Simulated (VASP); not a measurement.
# Cr (P6_3/mmc) in VASP: a series of runs

Cr is run at these levels: PBE; tasks: single point.

All numbers are computed with VASP 6.6.1; they aren't measurements. Logs are shortened: lines on timing, memory, paths and dates and some standing lists are left out, and cuts for length are marked.

## 1. The cell of the first run

It takes space group P6_3/mmc (No. 194, hexagonal). Conventional cell: a = 2.426 Å, b = 2.426 Å, c = 4.305 Å, α = 90.00°, β = 90.00°, γ = 120.00°. Cr (site symmetry -6m2) has 12 Cr at 2.43 to 2.57 Å within 3.2 Å.

## 2. Single point, PBE (volume scaled by 0.92)

INCAR reads:

```
SYSTEM = Cr
PREC = Accurate
ENCUT = 520
EDIFF = 1E-7
ISMEAR = -1
SIGMA = 0.1
LREAL = .FALSE.
LASPH = .TRUE.
NELM = 80
ALGO = Normal
ISIF = 2
LWAVE = .FALSE.
LCHARG = .FALSE.
GGA = PE
NBANDS = 19
```

KPOINTS reads:

```
Automatic mesh
0
G
  17 17 9
  0 0 0
```

POSCAR reads:

```
Cr
1.0
    2.4262994230      0.0000000000      0.0000000000
   -1.2131497115      2.1012369376      0.0000000000
    0.0000000000      0.0000000000      4.3048677147
Cr
2
Direct
    0.3333333333      0.6666666667      0.2500000000
    0.6666666667      0.3333333333      0.7500000000
```

Potentials or basis: VASP PAW PBE potentials, release 64 (Cr_pv).

Launch:

```
$ cat potpaw_PBE.64/Cr_pv/POTCAR > POTCAR
$ mpirun -np 1 vasp_std > vasp.out
```

OUTCAR:

```text
SYSTEM = Cr
   PREC = Accurate
   ENCUT = 520
   EDIFF = 1E-7
   ISMEAR = -1
   LREAL = .FALSE.
   LASPH = .TRUE.
   NELM = 80
   ISIF = 2
   GGA = PE

 ion  position               nearest neighbor table
   1  0.333  0.667  0.250-   2 2.57   2 2.57   2 2.57   2 2.57   2 2.57   2 2.57
   2  0.667  0.333  0.750-   1 2.57   1 2.57   1 2.57   1 2.57   1 2.57   1 2.57

  LATTYP: Found a hexagonal cell.
 ALAT       =     2.4262994230
 C/A-ratio  =     1.7742524578

  Lattice vectors:

 A1 = (   2.4262994230,   0.0000000000,   0.0000000000)
 A2 = (  -1.2131497115,   2.1012369376,   0.0000000000)
 A3 = (   0.0000000000,   0.0000000000,   4.3048677147)

Analysis of symmetry for initial positions (statically):
=====================================================================
 Subroutine PRICEL returns:
 Original cell was already a primitive cell.

 Routine SETGRP: Setting up the symmetry group for a
 hexagonal supercell.

 Subroutine GETGRP returns: Found 24 space group operations
 (whereof 12 operations were pure point group operations)
 out of a pool of 24 trial point group operations.

The static configuration has the point symmetry D_3d.
 The point group associated with its full space group is D_6h.

Analysis of symmetry for dynamics (positions and initial velocities):
=====================================================================
 Subroutine PRICEL returns:
 Original cell was already a primitive cell.

 Routine SETGRP: Setting up the symmetry group for a
 hexagonal supercell.

 Subroutine GETGRP returns: Found 24 space group operations
 (whereof 12 operations were pure point group operations)
 out of a pool of 24 trial point group operations.

The dynamic configuration has the point symmetry D_3d.
 The point group associated with its full space group is D_6h.

 Subroutine INISYM returns: Found 24 space group operations
 (whereof 12 operations are pure point group operations),
 and found     1 'primitive' translations

----------------------------------------------------------------------------------------

                                     Primitive cell

  volume of cell :      21.9472

  direct lattice vectors                    reciprocal lattice vectors
     2.426299423  0.000000000  0.000000000     0.412150286  0.237955078  0.000000000
    -1.213149712  2.101236938  0.000000000     0.000000000  0.475910157  0.000000000
     0.000000000  0.000000000  4.304867715     0.000000000  0.000000000  0.232295175

  length of vectors
     2.426299423  2.426299423  4.304867715     0.475910157  0.475910157  0.232295175

  position of ions in fractional coordinates (direct lattice)
     0.333333333  0.666666667  0.250000000
     0.666666667  0.333333333  0.750000000

  ion indices of the primitive-cell ions
   primitive index   ion index
                 1           1
                 2           2

----------------------------------------------------------------------------------------

 KPOINTS: Automatic mesh

Automatic generation of k-mesh.
 Grid dimensions read from file:
 generate k-points for:   17   17    9

 Generating k-lattice:

  Cartesian coordinates                     Fractional coordinates (reciprocal lattice)
     0.024244134  0.013997358  0.000000000     0.058823529 -0.000000000  0.000000000
     0.000000000  0.027994715  0.000000000     0.000000000  0.058823529  0.000000000
     0.000000000  0.000000000  0.025810575     0.000000000  0.000000000  0.111111111

  Length of vectors
     0.027994715  0.027994715  0.025810575

  Shift w.r.t. Gamma in fractional coordinates (k-lattice)
     0.000000000  0.000000000  0.000000000

 Subroutine IBZKPT returns following result:
 ===========================================

 Found    165 irreducible k-points:

 Following reciprocal coordinates:
            Coordinates               Weight
  0.000000  0.000000  0.000000      1.000000
  0.058824 -0.000000  0.000000      6.000000
  0.117647  0.000000  0.000000      6.000000
  0.176471 -0.000000  0.000000      6.000000
  0.235294  0.000000  0.000000      6.000000
  0.294118  0.000000  0.000000      6.000000
[... 16 lines left out ...]
  0.411765  0.117647  0.000000     12.000000
  0.176471  0.176471  0.000000      6.000000
 [... further k-points ...]
   k-points           NKPTS =    165   k-points in BZ     NKDIM =    165   number of bands    NBANDS=     19
   number of dos      NEDOS =    301   number of ions     NIONS =      2
   total plane-waves  NPLWV =  10368
   dimension x,y,z NGX =    18 NGY =   18 NGZ =   32
   dimension x,y,z NGXF=    36 NGYF=   36 NGZF=   64
   ions per type =               2
   NGX,Y,Z   is equivalent  to a cutoff of  12.33, 12.33, 12.36 a.u.
   NGXF,Y,Z  is equivalent  to a cutoff of  24.67, 24.67, 24.72 a.u.
 SYSTEM =  Cr
   PREC   = accura    normal or accurate (medium, high low for compatibility)
   ISTART =      0    job   : 0-new  1-cont  2-samecut
   ICHARG =      2    charge: 1-file 2-atom 10-const
   ISPIN  =      1    spin polarized calculation?
   LNONCOLLINEAR =      F non collinear calculations
   LSORBIT =      F    spin-orbit coupling
   LASPH  =      T    aspherical Exc in radial PAW
   ENCUT  =  520.0 eV  38.22 Ry    6.18 a.u.   4.51  4.51  8.00*2*pi/ulx,y,z
   NELM   =     80;   NELMIN=  2; NELMDL= -5     # of ELM steps
   EDIFF  = 0.1E-06   stopping-criterion for ELM
   LREAL  =      F    real-space projection
   EDIFFG = 0.1E-05   stopping-criterion for IOM
   NSW    =      0    number of steps for IOM
   IBRION =     -1    ionic relax: 0-MD 1-quasi-New 2-CG
   NFREE  =      0    steps in history (QN), initial steepest desc. (CG)
   ISIF   =      2    stress and relaxation
   ISYM   =      2    0-nonsym 1-usesym 2-fastsym
   POTIM  = 0.5000    time-step for ionic-motion
   TEBEG  =    0.0;   TEEND  =   0.0 temperature during run
   PSTRESS=    0.0 pullay stress
   NELECT =      24.0000    total number of electrons
   NUPDOWN=      -1.0000    fix difference up-down
   EMIN   =  10.00;   EMAX   =-10.00  energy-range for DOS
   EFERMI =   0.00;   METHOD = LEGACY
   ISMEAR =    -1;   SIGMA  =   0.10  broadening in eV -4-tet -1-fermi 0-gaus
   EFERMI_NEDOS =   21; number of points for ismear=-14 and -15
   IALGO  =     38    algorithm
   IMIX   =      4    mixing-type and parameters
     AMIX     =   0.40;   BMIX     =  1.00
     AMIX_MAG =   1.60;   BMIX_MAG =  1.00
  volume/ion in A,a.u.               =      10.97        74.05
  Fermi-wavevector in a.u.,A,eV,Ry     =   1.686626  3.187261 38.704600  2.844708
  Thomas-Fermi vector in A             =   2.769257
   LORBIT       =      0    0 simple, 1 ext, 2 COOP (PROOUT), +10 PAW based schemes
   GGA     = PE    functional components
   LHFCALC =     F    Hartree Fock is set to
   AEXX    =    0.0000 exact exchange contribution
   IVDW    =     0    specifies the selected vdW correction
   LEPSILON=     F    determine dielectric tensor
   LRPA    =     F    only Hartree local field effects (RPA)
 non-spin polarized calculation
  energy-cutoff  :      520.00
  volume of cell :       21.95
 maximum number of plane-waves:       606
 NGX is ok and might be reduce to    18
   NGX =  9   NGY =  9   NGZ = 17

 number of electron      24.0000003 magnetization

 Free energy of the ion-electron system (eV)
  ---------------------------------------------------
  ext. energy  EPLUGINS =         0.00000000
  ---------------------------------------------------
  free energy    TOTEN  =       -18.15230055 eV

  energy without entropy =      -18.05450925  energy(sigma->0) =      -18.10340490

 E-fermi :  11.5470     XC(G=0): -13.9500

 val. band max:       11.5463869688   @ k =   0.3529   0.2353   0.0000
 cond. band min:      11.5543395779   @ k =   0.0588   0.0588   0.3333
 fundamental gap:      0.0079526091
 Fermi energy:        11.5470441014

 k-point     1 :       0.0000    0.0000    0.0000
  band No.  band energies     occupation
      1     -31.7914      2.00000
      2     -30.8987      2.00000
      3     -30.7566      2.00000
      4     -30.7566      2.00000
      5     -30.6709      2.00000
      6     -30.6709      2.00000
[... 11 lines left out ...]
     18      13.9855      0.00000
     19      19.0898      0.00000

 k-point     2 :       0.0588   -0.0000    0.0000
  band No.  band energies     occupation
      1     -31.7790      2.00000
      2     -30.9001      2.00000
      3     -30.7930      2.00000
      4     -30.7665      2.00000
      5     -30.7082      2.00000
      6     -30.6773      2.00000
[... 11 lines left out ...]
     18      14.4406      0.00000
     19      19.0898      0.00000

 k-point     3 :       0.1176    0.0000    0.0000
  band No.  band energies     occupation
      1     -31.7428      2.00000
      2     -30.9046      2.00000
      3     -30.8975      2.00000
      4     -30.8137      2.00000
      5     -30.7946      2.00000
      6     -30.6959      2.00000
[... 11 lines left out ...]
     18      15.4076      0.00000
     19      19.0898      0.00000

 k-point     4 :       0.1765   -0.0000    0.0000
  band No.  band energies     occupation
      1     -31.6859      2.00000
      2     -31.0557      2.00000
      3     -30.9702      2.00000
      4     -30.9134      2.00000
      5     -30.8362      2.00000
      6     -30.7248      2.00000
[... 11 lines left out ...]
     18      16.5642      0.00000
     19      19.0899      0.00000

 k-point     5 :       0.2353    0.0000    0.0000
  band No.  band energies     occupation
      1     -31.6131      2.00000
      2     -31.2460      2.00000
      3     -31.1538      2.00000
      4     -30.9279      2.00000
      5     -30.8853      2.00000
      6     -30.7603      2.00000
[... 11 lines left out ...]
     18      17.8131      0.00000
     19      19.0903      0.00000

 k-point     6 :       0.2941    0.0000    0.0000
  band No.  band energies     occupation
      1     -31.5310      2.00000
      2     -31.4419      2.00000
      3     -31.3388      2.00000
      4     -30.9496      2.00000
      5     -30.9351      2.00000
      6     -30.7976      2.00000
[... 11 lines left out ...]
     18      19.0910      0.00000
     19      19.1107      0.00000

 k-point     7 :       0.3529   -0.0000    0.0000
  band No.  band energies     occupation
      1     -31.6166      2.00000
      2     -31.5017      2.00000
      3     -31.4476      2.00000
      4     -30.9792      2.00000
      5     -30.9783      2.00000
      6     -30.8314      2.00000
[... 11 lines left out ...]
     18      19.0922      0.00000
     19      19.0966      0.00000

 k-point     8 :       0.4118    0.0000    0.0000
  band No.  band energies     occupation
      1     -31.7469      2.00000
      2     -31.6224      2.00000
      3     -31.3738      2.00000
      4     -31.0119      2.00000
      5     -31.0109      2.00000
      6     -30.8570      2.00000
[... 256 lines left out ...]
 k-point    20 :       0.2353    0.1176    0.0000
  band No.  band energies     occupation
      1     -31.5044      2.00000
      2     -31.4407      2.00000
      3     -31.3730      2.00000
      4     -30.9804      2.00000
      5     -30.9575      2.00000
      6     -30.8662      2.00000
[... 11 lines left out ...]
     18      19.0916      0.00000
     19      19.0971      0.00000

 k-point    21 :       0.2941    0.1176    0.0000
  band No.  band energies     occupation
      1     -31.5958      2.00000
      2     -31.5001      2.00000
      3     -31.4235      2.00000
      4     -31.0426      2.00000
      5     -30.9875      2.00000
      6     -30.9104      2.00000
[... 11 lines left out ...]
     18      19.0927      0.00000
     19      19.0967      0.00000

 k-point    22 :       0.3529    0.1176    0.0000
  band No.  band energies     occupation
      1     -31.7111      2.00000
      2     -31.5950      2.00000
      3     -31.3507      2.00000
      4     -31.0893      2.00000
      5     -31.0217      2.00000
      6     -30.9435      2.00000
[... 11 lines left out ...]
     18      19.0930      0.00000
     19      19.0958      0.00000

 k-point    23 :       0.4118    0.1176    0.0000
  band No.  band energies     occupation
      1     -31.7724      2.00000
      2     -31.6456      2.00000
      3     -31.3029      2.00000
      4     -31.1143      2.00000
      5     -31.0489      2.00000
      6     -30.9613      2.00000
[... 11 lines left out ...]
     18      19.0511      0.00000
     19      19.0951      0.00000

 k-point    24 :       0.1765    0.1765    0.0000
  band No.  band energies     occupation
      1     -31.5120      2.00000
      2     -31.3804      2.00000
      3     -31.3740      2.00000
      4     -30.9808      2.00000
      5     -30.9550      2.00000
      6     -30.8884      2.00000
[... 11 lines left out ...]
     18      19.0916      0.00000
     19      19.0972      0.00000

 [... further k-points ...]

------------------------ aborting loop because EDIFF is reached ----------------------------------------

  FORCE on cell =-STRESS in cart. coord.  units (eV):
  Direction    XX          YY          ZZ          XY          YZ          ZX
  --------------------------------------------------------------------------------------
  -------------------------------------------------------------------------------------
  Total        3.1098771      3.1098771      3.1085492      0.0000000     -0.0000000      0.0000000
  in kB      227.0254674    227.0254674    226.9285288      0.0000000     -0.0000000      0.0000000
  external PRESSURE =     226.9931545 kB  Pullay stress =       0.0000000 kB

 VOLUME and BASIS-vectors are now :
 -----------------------------------------------------------------------------
  energy-cutoff  :      520.00
  volume of cell :       21.95
      direct lattice vectors                 reciprocal lattice vectors
     2.426299423  0.000000000  0.000000000     0.412150286  0.237955078  0.000000000
    -1.213149712  2.101236938  0.000000000     0.000000000  0.475910157  0.000000000
     0.000000000  0.000000000  4.304867715     0.000000000  0.000000000  0.232295175

 POSITION                                       TOTAL-FORCE (eV/Angst)
 -----------------------------------------------------------------------------------
     -0.00000      1.40082      1.07622         0.000000     -0.000000      0.000000
      1.21315      0.70041      3.22865        -0.000000      0.000000      0.000000
 -----------------------------------------------------------------------------------
    total drift:                               -0.000000      0.000000     -0.000000

  FREE ENERGIE OF THE ION-ELECTRON SYSTEM (eV)
  ---------------------------------------------------
  free  energy   TOTEN  =       -18.1523005491 eV

  energy  without entropy=      -18.0545092514  energy(sigma->0) =      -18.10340490
```

It took 29 s on 1 thread of Intel Xeon Platinum 8559C (Emerald Rapids), shared host; peak memory 0.16 GiB.

What came out:

| Quantity | Value |
| --- | --- |
| Free energy | -18.1523 eV |
| Pressure | 22.7 GPa |
| Band gap on the k mesh | zero (band 12 reaches 12.54 eV, above the bottom of band 13 at 11.19 eV) |

Caveat: the run has no spin polarisation.

[end of part 1 of 2]
